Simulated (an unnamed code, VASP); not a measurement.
**Zr2Zn2N: VASP beside the unnamed code**

INCAR

```
PREC = Accurate
ENCUT = 600
EDIFF = 1E-6
ISMEAR = 0
SIGMA = 0.2
LREAL = F
LASPH = T
NELM = 100
ALGO = Normal
ISIF = 3
LWAVE = F
LCHARG = F
GGA = PE
IBRION = 2
NSW = 36
EDIFFG = -0.08
```

The input KPOINTS:

```
Automatic mesh
0
Gamma
  6 6 2
```

Contents of POSCAR:

```
Zr2Zn2N
1.0
    3.2500000000      0.0000000000      0.0000000000
   -1.6250000000      2.8145825600      0.0000000000
    0.0000000000      0.0000000000      8.1000000000
Zr Zn N
2 2 1
Direct
    0.3333333300      0.6666666700      0.1500000000
    0.6666666700      0.3333333300      0.8500000000
    0.3333333300      0.6666666700      0.6100000000
    0.6666666700      0.3333333300      0.3900000000
    0.0000000000      0.0000000000      0.0000000000
```

Input for the unnamed code:

```yaml
crystal:
  lattice:
    - [3.25, 0.0, 0.0]
    - [-1.625, 2.81458256, 0.0]
    - [0.0, 0.0, 8.1]
  atoms:
    - { symbol: Zr, position: [0.33333333, 0.66666667, 0.15] }
    - { symbol: Zr, position: [0.66666667, 0.33333333, 0.85] }
    - { symbol: Zn, position: [0.33333333, 0.66666667, 0.61] }
    - { symbol: Zn, position: [0.66666667, 0.33333333, 0.39] }
    - { symbol: "N", position: [0.0, 0.0, 0.0] }
basis:
  ecutwfc: 420
kpoints:
  mp_grid: { grid: [6, 6, 2] }
hamiltonian:
  xc: pbe
scf:
  occupations: { method: gaussian, width: 0.2 }
  lower_state_search: "off"
output:
  forces: true
  stress: true
  eigenvalues: true
relax:
  adjacent_minimum: "off"
  f_tol: 0.08
  max_steps: 16
  cell: { stress_tol: 0.8 }
```

Alike in both runs: task relaxation of cell and atoms; functional PBE; k mesh 6 × 6 × 2; occupations gaussian, width 0.2 eV; no spin polarisation.

|  | VASP | unnamed code |
| --- | --- | --- |
| version | VASP 6.6.1 | unnamed code |
| potentials or method | VASP PAW PBE potentials, release 64 (Zr_sv, Zn, N) | scalar-relativistic, plane waves, PAW |
| plane-wave cutoff (eV) | 600 | 420 |
| valence electrons in the cell | 53 | 53 |

The unnamed code gave:

- gap on the k mesh at the Fermi level, each at its own relaxed structure (eV): none
- relaxed volume (Å³/atom): 16.32
- relaxed length of the cell vector where the two differ most in proportion (Å): 8.777

Task: Which values does VASP return?

Result: gap on the k mesh at the Fermi level, each at its own relaxed structure (eV): none; relaxed volume (Å³/atom): 16.36; relaxed length of the cell vector where the two differ most in proportion (Å): 8.824.

A gap of «none» marks a metal or a gap that the smearing closes.

The k mesh is coarse, so the values compare programs but aren't converged.

How long it took:

- unnamed code: 9.4 s of wall time on 1 thread of an Intel Xeon 6975P-C (Granite Rapids), started by `dft run input.yaml --threads 1 --pin off --max-ram 2560MiB --backend cpu --events-out ev --progress --plain --runs-dir out`.

Each time is that of a single run on a shared host, so it is rough. The unnamed code's time covers its whole relaxation, of 7 steps. The unnamed code was a development build.
